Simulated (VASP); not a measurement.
# Cs2AgBiBr6 in VASP: settings compared, part 2 of 2

VASP 6.6.1. The steps go on from the part before.

**6. Single point, LDA+U**

INCAR reads:

```
SYSTEM = Cs2AgBiBr6
PREC = Accurate
ENCUT = 520
EDIFF = 1E-6
ISMEAR = -1
SIGMA = 0.05
LREAL = .False.
LASPH = .True.
NELM = 150
ALGO = Normal
ISIF = 2
LWAVE = .False.
LCHARG = .False.
LMAXMIX = 4
LDAU = .True.
LDAUTYPE = 2
LDAUL = -1 -1 2 -1
LDAUU = 0 0 8 0
LDAUJ = 0 0 0 0
LDAUPRINT = 1
GGA = CA
NBANDS = 54
```

KPOINTS reads:

```
Automatic mesh
0
Gamma
  4 4 4
  0 0 0
```

POSCAR reads:

```
Cs2AgBiBr6
1.0
    0.0000000000      5.6161000000      5.6161000000
    5.6161000000      0.0000000000      5.6161000000
    5.6161000000      5.6161000000      0.0000000000
Bi Cs Ag Br
1 2 1 6
Direct
    0.0000000000      0.0000000000      0.0000000000
    0.7500000000      0.7500000000      0.7500000000
    0.2500000000      0.2500000000      0.2500000000
    0.5000000000      0.5000000000      0.5000000000
    0.7494500000      0.7494500000      0.2505500000
    0.2505500000      0.2505500000      0.7494500000
    0.7494500000      0.2505500000      0.2505500000
    0.7494500000      0.2505500000      0.7494500000
    0.2505500000      0.7494500000      0.7494500000
    0.2505500000      0.7494500000      0.2505500000
```

Potentials or basis: VASP PAW LDA potentials, release 64 (Bi_d, Cs_sv, Ag, Br).

On the command line:

```bash
cat potpaw_LDA.64/Bi_d/POTCAR potpaw_LDA.64/Cs_sv/POTCAR potpaw_LDA.64/Ag/POTCAR potpaw_LDA.64/Br/POTCAR > POTCAR
mpirun -np 1 vasp_std > vasp.out
```

OUTCAR:

```text
SYSTEM = Cs2AgBiBr6
   PREC = Accurate
   ENCUT = 520
   EDIFF = 1E-6
   ISMEAR = -1
   LREAL = .False.
   LASPH = .True.
   NELM = 150
   ISIF = 2
   GGA = CA

 ion  position               nearest neighbor table
   1  0.000  0.000  0.000-   5 2.81   6 2.81   7 2.81   8 2.81   9 2.81  10 2.81
   2  0.750  0.750  0.750-
   3  0.250  0.250  0.250-
   4  0.500  0.500  0.500-   5 2.80   6 2.80   7 2.80   8 2.80   9 2.80  10 2.80
   5  0.749  0.749  0.251-   4 2.80   1 2.81
   6  0.251  0.251  0.749-   4 2.80   1 2.81
   7  0.749  0.251  0.251-   4 2.80   1 2.81
   8  0.749  0.251  0.749-   4 2.80   1 2.81
   9  0.251  0.749  0.749-   4 2.80   1 2.81
  10  0.251  0.749  0.251-   4 2.80   1 2.81

  LATTYP: Found a face centered cubic cell.
 ALAT       =    11.2322000000

  Lattice vectors:

 A1 = (   0.0000000000,   5.6161000000,   5.6161000000)
 A2 = (   5.6161000000,   0.0000000000,   5.6161000000)
 A3 = (   5.6161000000,   5.6161000000,   0.0000000000)

Analysis of symmetry for initial positions (statically):
=====================================================================
 Subroutine PRICEL returns:
 Original cell was already a primitive cell.

 Routine SETGRP: Setting up the symmetry group for a
 face centered cubic supercell.

 Subroutine GETGRP returns: Found 48 space group operations
 (whereof 48 operations were pure point group operations)
 out of a pool of 48 trial point group operations.

The static configuration has the point symmetry O_h .

Analysis of symmetry for dynamics (positions and initial velocities):
=====================================================================
 Subroutine PRICEL returns:
 Original cell was already a primitive cell.

 Routine SETGRP: Setting up the symmetry group for a
 face centered cubic supercell.

 Subroutine GETGRP returns: Found 48 space group operations
 (whereof 48 operations were pure point group operations)
 out of a pool of 48 trial point group operations.

The dynamic configuration has the point symmetry O_h .

 Subroutine INISYM returns: Found 48 space group operations
 (whereof 48 operations are pure point group operations),
 and found     1 'primitive' translations

----------------------------------------------------------------------------------------

                                     Primitive cell

  volume of cell :     354.2701

  direct lattice vectors                    reciprocal lattice vectors
     0.000000000  5.616100000  5.616100000    -0.089029754  0.089029754  0.089029754
     5.616100000  0.000000000  5.616100000     0.089029754 -0.089029754  0.089029754
     5.616100000  5.616100000  0.000000000     0.089029754  0.089029754 -0.089029754

  length of vectors
[... 104 lines left out ...]
  Thomas-Fermi vector in A             =   2.154858
   LORBIT       =      0    0 simple, 1 ext, 2 COOP (PROOUT), +10 PAW based schemes
 LDA+U is selected, type is set to LDAUTYPE =  2
   angular momentum for each species LDAUL =    -1   -1    2   -1
   U (eV)           for each species LDAUU =   0.0  0.0  8.0  0.0
   J (eV)           for each species LDAUJ =   0.0  0.0  0.0  0.0
   GGA     = CA    functional components
   LHFCALC =     F    Hartree Fock is set to
   AEXX    =    0.0000 exact exchange contribution
   IVDW    =     0    specifies the selected vdW correction
   LEPSILON=     F    determine dielectric tensor
   LRPA    =     F    only Hartree local field effects (RPA)
 non-spin polarized calculation
  energy-cutoff  :      520.00
  volume of cell :      354.27
 maximum number of plane-waves:      9577
   NGX = 29   NGY = 29   NGZ = 29

atom =   4  type =  3  l = 2

 onsite density matrix

spin component  1

  0.9652  0.0000  0.0000 -0.0000 -0.0000
  0.0000  0.9652 -0.0000 -0.0000  0.0000
  0.0000 -0.0000  0.9769 -0.0000  0.0000
 -0.0000 -0.0000 -0.0000  0.9652 -0.0000
 -0.0000  0.0000  0.0000 -0.0000  0.9769

spin component  2

  0.9652  0.0000  0.0000 -0.0000 -0.0000
  0.0000  0.9652 -0.0000 -0.0000  0.0000
  0.0000 -0.0000  0.9769 -0.0000  0.0000
 -0.0000 -0.0000 -0.0000  0.9652 -0.0000
 -0.0000  0.0000  0.0000 -0.0000  0.9769

 occupancies and eigenvectors

  o =  0.9652  v =  0.0000 -0.7043  0.0000 -0.7099  0.0000  0.0000  0.0000  0.0000  0.0000  0.0000      0.0000  0.0000  0.0000  0.0000  0.0000  0.0000  0.0000  0.0000  0.0000  0.0000
  o =  0.9652  v =  0.0000  0.0000  0.0000  0.0000  0.0000  0.0000 -0.7043  0.0000 -0.7099  0.0000      0.0000  0.0000  0.0000  0.0000  0.0000  0.0000  0.0000  0.0000  0.0000  0.0000
  o =  0.9652  v =  0.0000 -0.7099  0.0000  0.7043 -0.0000  0.0000  0.0000  0.0000  0.0000  0.0000      0.0000  0.0000  0.0000  0.0000  0.0000  0.0000  0.0000  0.0000  0.0000  0.0000
  o =  0.9652  v =  0.0000  0.0000  0.0000  0.0000  0.0000  0.0000 -0.7099  0.0000  0.7043 -0.0000      0.0000  0.0000  0.0000  0.0000  0.0000  0.0000  0.0000  0.0000  0.0000  0.0000
  o =  0.9652  v =  0.0000  0.0000  0.0000  0.0000  0.0000  1.0000  0.0000  0.0000  0.0000  0.0000      0.0000  0.0000  0.0000  0.0000  0.0000  0.0000  0.0000  0.0000  0.0000  0.0000
  o =  0.9652  v =  1.0000  0.0000  0.0000  0.0000  0.0000  0.0000  0.0000  0.0000  0.0000  0.0000      0.0000  0.0000  0.0000  0.0000  0.0000  0.0000  0.0000  0.0000  0.0000  0.0000
  o =  0.9769  v =  0.0000  0.0000  0.0000  0.0000  0.0000  0.0000  0.0000  0.0050  0.0000  1.0000      0.0000  0.0000  0.0000  0.0000  0.0000  0.0000  0.0000  0.0000  0.0000  0.0000
  o =  0.9769  v =  0.0000  0.0000  0.0050  0.0000  1.0000  0.0000  0.0000  0.0000  0.0000  0.0000      0.0000  0.0000  0.0000  0.0000  0.0000  0.0000  0.0000  0.0000  0.0000  0.0000
  o =  0.9769  v =  0.0000 -0.0000 -1.0000  0.0000  0.0050  0.0000  0.0000  0.0000  0.0000  0.0000      0.0000  0.0000  0.0000  0.0000  0.0000  0.0000  0.0000  0.0000  0.0000  0.0000
  o =  0.9769  v =  0.0000  0.0000  0.0000  0.0000  0.0000  0.0000 -0.0000 -1.0000  0.0000  0.0050      0.0000  0.0000  0.0000  0.0000  0.0000  0.0000  0.0000  0.0000  0.0000  0.0000

 number of electron      86.0000013 magnetization

 Free energy of the ion-electron system (eV)
  ---------------------------------------------------
  ext. energy  EPLUGINS =         0.00000000
  ---------------------------------------------------
  free energy    TOTEN  =       -32.32014795 eV

  energy without entropy =      -32.32014793  energy(sigma->0) =      -32.32014794

 E-fermi :   1.6474     XC(G=0):  -8.5595

 val. band max:        0.8093770025   @ k =   0.5000   0.5000   0.0000
 cond. band min:       2.4844891119   @ k =   0.5000   0.0000   0.0000
 fundamental gap:      1.6751121094
 Fermi energy:         1.6474287056

 k-point     1 :       0.0000    0.0000    0.0000
  band No.  band energies     occupation
      1     -21.8470      2.00000
      2     -21.8470      2.00000
      3     -21.7978      2.00000
      4     -21.7978      2.00000
      5     -21.7978      2.00000
      6     -19.4329      2.00000
[... 445 lines left out ...]
     53       7.0978      0.00000
     54       7.4108      0.00000

------------------------ aborting loop because EDIFF is reached ----------------------------------------

  FORCE on cell =-STRESS in cart. coord.  units (eV):
  Direction    XX          YY          ZZ          XY          YZ          ZX
  --------------------------------------------------------------------------------------
  -------------------------------------------------------------------------------------
  Total       -3.3712805     -3.3712805     -3.3712805      0.0000000      0.0000000      0.0000000
  in kB      -15.2465288    -15.2465288    -15.2465288      0.0000000      0.0000000      0.0000000
  external PRESSURE =     -15.2465288 kB  Pullay stress =       0.0000000 kB

 VOLUME and BASIS-vectors are now :
 -----------------------------------------------------------------------------
  energy-cutoff  :      520.00
  volume of cell :      354.27
      direct lattice vectors                 reciprocal lattice vectors
     0.000000000  5.616100000  5.616100000    -0.089029754  0.089029754  0.089029754
     5.616100000  0.000000000  5.616100000     0.089029754 -0.089029754  0.089029754
     5.616100000  5.616100000  0.000000000     0.089029754  0.089029754 -0.089029754

 POSITION                                       TOTAL-FORCE (eV/Angst)
 -----------------------------------------------------------------------------------
      0.00000      0.00000      0.00000        -0.000000      0.000000     -0.000000
      8.42415      8.42415      8.42415         0.000000      0.000000      0.000000
      2.80805      2.80805      2.80805        -0.000000      0.000000      0.000000
      5.61610      5.61610      5.61610         0.000000      0.000000      0.000000
      5.61610      5.61610      8.41797         0.000000      0.000000     -0.314984
      5.61610      5.61610      2.81423         0.000000      0.000000      0.314984
      2.81423      5.61610      5.61610         0.314984      0.000000      0.000000
      5.61610      8.41797      5.61610         0.000000     -0.314984      0.000000
      8.41797      5.61610      5.61610        -0.314984      0.000000      0.000000
      5.61610      2.81423      5.61610         0.000000      0.314984      0.000000
 -----------------------------------------------------------------------------------
    total drift:                                0.000000      0.000000     -0.000000

  FREE ENERGIE OF THE ION-ELECTRON SYSTEM (eV)
  ---------------------------------------------------
  free  energy   TOTEN  =       -32.3201479461 eV

  energy  without entropy=      -32.3201479340  energy(sigma->0) =      -32.32014794
```

Wall time 2.8 min (1 thread of Intel Xeon Platinum 8259CL at 2.50GHz (Skylake/Cascade Lake), shared host); peak memory 0.47 GiB.

Results:

- Free energy: -32.3201 eV
- Pressure: -1.5 GPa
- Largest force: 0.315 eV/Å
- Band gap on the k mesh: 1.68 eV (least direct gap 2.58 eV)

Forces in eV/Å, atoms in the order of the input:
```
Bi   0.000  0.000  0.000
Cs   0.000  0.000  0.000
Cs   0.000  0.000  0.000
Ag   0.000  0.000  0.000
Br   0.000  0.000 -0.315
Br   0.000  0.000  0.315
Br   0.315  0.000  0.000
Br   0.000 -0.315  0.000
Br  -0.315  0.000  0.000
Br   0.000  0.315  0.000
```

Levels at points of the mesh, in eV from the valence-band top:
| k point | band 39 | band 40 | band 41 | band 42 | band 43 | band 44 | band 45 | band 46 | band 47 | band 48 |
| --- | --- | --- | --- | --- | --- | --- | --- | --- | --- | --- |
| (0.00, 0.00, 0.00) | -0.88 | -0.88 | -0.73 | -0.73 | -0.73 | 2.66 | 2.66 | 2.66 | 3.74 | 4.71 |
| (0.50, 0.00, 0.00) | -1.04 | -1.04 | -1.00 | -1.00 | -0.91 | 1.68 | 3.96 | 3.96 | 5.10 | 5.26 |
| (0.50, 0.50, 0.00) | -1.33 | -1.33 | -0.89 | -0.75 | 0.00 | 3.19 | 3.19 | 3.56 | 4.91 | 5.44 |

Eigenvalues of the final occupation matrices:
| site | spin | trace | eigenvalues |
| --- | --- | --- | --- |
| site 4 d | 1 | 4.85 | 0.97 0.97 0.97 0.98 0.98 |
| site 4 d | 2 | 4.85 | 0.97 0.97 0.97 0.98 0.98 |

Caveat: spin-orbit coupling is left out, which moves the levels of the heavy elements. A k mesh can miss the band edges.

**7. Overview**

```tsv
level	potentials or basis	U	cell	smearing	gap on the mesh (eV)	pressure (GPa)	largest force (eV/Å)
LDA	VASP PAW LDA potentials, release 64 (Bi_d, Cs_sv, Ag, Br)	-	as given, atomic positions A	gaussian 0.01 eV	1.11	-1.4	0.34
PBEsol	VASP PAW PBE potentials, release 64 (Bi_d, Cs_sv, Ag, Br)	-	as given, atomic positions A	gaussian 0.01 eV	1.17	0.0	0.31
r2SCAN	VASP PAW PBE potentials, release 64 (Bi_d, Cs_sv, Ag, Br)	-	as given, atomic positions A	gaussian 0.01 eV	1.65	1.0	0.25
PBE	VASP PAW PBE potentials, release 64 (Bi_d, Cs_sv, Ag, Br)	-	as given, atomic positions B	fermi-dirac 0.05 eV	1.24	1.9	0.63
LDA+U	VASP PAW LDA potentials, release 64 (Bi_d, Cs_sv, Ag, Br)	Ag d U = 8.0 eV	as given, atomic positions A	fermi-dirac 0.05 eV	1.68	-1.5	0.31
```

Alike in all rows: task single point; no spin polarisation; k mesh 4 × 4 × 4; cutoff (eV) 520.

Caveats: spin-orbit coupling is left out, which moves the levels of the heavy elements; the PAW data sets were made with another functional, which shifts forces and pressure a little (at least some runs).

Total energies depend on the potentials used, so only differences within one code and one set of settings carry meaning.
